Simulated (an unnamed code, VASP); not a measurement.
# Si48H20CO in VASP and in the unnamed code

```xyz
70
Lattice="7.6806 7.6806 0.0000 -7.6806 7.6806 0.0000 0.0000 0.0000 23.4276" Properties=species:S:1:pos:R:3 pbc="T T T"
Si    3.0744    7.6686    9.5360
Si    1.0760   11.5296    9.6078
Si   -6.7754    7.7195    9.5906
Si    0.8694    3.8312   10.0905
Si    3.3090   11.5564   10.3229
Si   -4.3920    7.6720    9.9581
Si    3.2942    3.8122   10.4036
Si    0.8093    7.6628    9.8005
Si    3.7668    9.7643    8.8291
Si    0.0376   13.4493    8.7730
Si    0.0710    2.0181    8.7961
Si    0.0937    5.6861    8.8353
Si   -3.9144    5.6776    8.8334
Si   -3.9453    9.7097    8.8776
Si    3.7516    5.5663    8.8637
Si    0.0531    9.5886    8.7915
Si   -1.9293    1.9501    7.5579
Si   -5.7050    5.7917    7.3264
Si    1.9553    1.9030    7.3599
Si    1.9220    5.7480    7.3740
Si   -1.9127    5.7382    7.5895
Si   -1.9693    9.6226    7.5811
Si    5.7078    5.7346    7.5497
Si    1.9438    9.6013    7.3360
Si    5.7390    7.6819    6.1955
Si    1.9335   11.5372    6.0272
Si   -5.7715    7.6983    6.0165
Si    1.9307    3.8287    6.0392
Si   -1.9060    3.8511    6.1573
Si   -1.9272    7.6810    6.2103
Si   -1.9099   11.5114    6.1570
Si    1.8996    7.6607    6.0512
Si    3.8473    7.6797    4.7556
Si   -0.0143   11.5222    4.7392
Si   -0.0488    0.0013    4.7518
Si   -0.0103    3.8398    4.7406
Si   -3.8029    3.8460    4.7349
Si   -3.8112    7.6810    4.7506
Si    3.8705    3.8347    4.7367
Si   -0.0429    7.6794    4.7582
Si    3.8403    9.6007    3.4089
Si    0.0000   13.4410    3.4089
Si    0.0000    1.9201    3.4089
Si    0.0000    5.7604    3.4089
Si   -3.8403    5.7604    3.4089
Si   -3.8403    9.6007    3.4089
Si    3.8403    5.7604    3.4089
Si    0.0000    9.6007    3.4089
H     5.0174    9.6007    2.5000
H     2.6632    9.6007    2.5000
H     1.1771   13.4410    2.5000
H    -1.1771   13.4410    2.5000
H     1.1771    1.9201    2.5000
H    -1.1771    1.9201    2.5000
H     1.1771    5.7604    2.5000
H    -1.1771    5.7604    2.5000
H    -2.6632    5.7604    2.5000
H    -5.0174    5.7604    2.5000
H    -2.6632    9.6007    2.5000
H    -5.0174    9.6007    2.5000
H     5.0174    5.7604    2.5000
H     2.6632    5.7604    2.5000
H     1.1771    9.6007    2.5000
H    -1.1771    9.6007    2.5000
H    -4.0041    8.0505   13.5316
H    -4.1769    9.4294   12.3958
H    -5.5457    8.3035   12.6521
H     0.1671    3.7867   11.4211
O    -3.9471    7.5178   11.5534
C    -4.4465    8.3762   12.5818
```

Alike in both runs: task single point; functional revPBE; dispersion D3(BJ); k mesh 1 × 1 × 1; occupations gaussian, width 0.03 eV; no spin polarisation.

|  | VASP | unnamed code |
| --- | --- | --- |
| version | VASP 6.6.1 | unnamed code |
| potentials or method | VASP PAW PBE potentials, release 64 (Si, H, O, C) | scalar-relativistic, plane waves, PAW |
| plane-wave cutoff (eV) | 520 | 420 |
| valence electrons in the cell | 222 | 222 |

```tsv
	VASP	unnamed code	unnamed code less VASP
rms of the force components (eV/Å)	0.107	0.103	-0.0045
```

VASP's potentials were made for PBE, not for revPBE. The unnamed code's warnings: dispersion switch in reach.

Time and hardware:

- unnamed code: 5.8 s of wall time on 1 NVIDIA H100 GPU, with 4 threads of an AMD EPYC 7R13 (Zen 3).

Each time is that of a single run on a host shared with other jobs, which can slow it. A time includes anything else that the run computed. The unnamed code was a development build. These times show the scale of the cost.
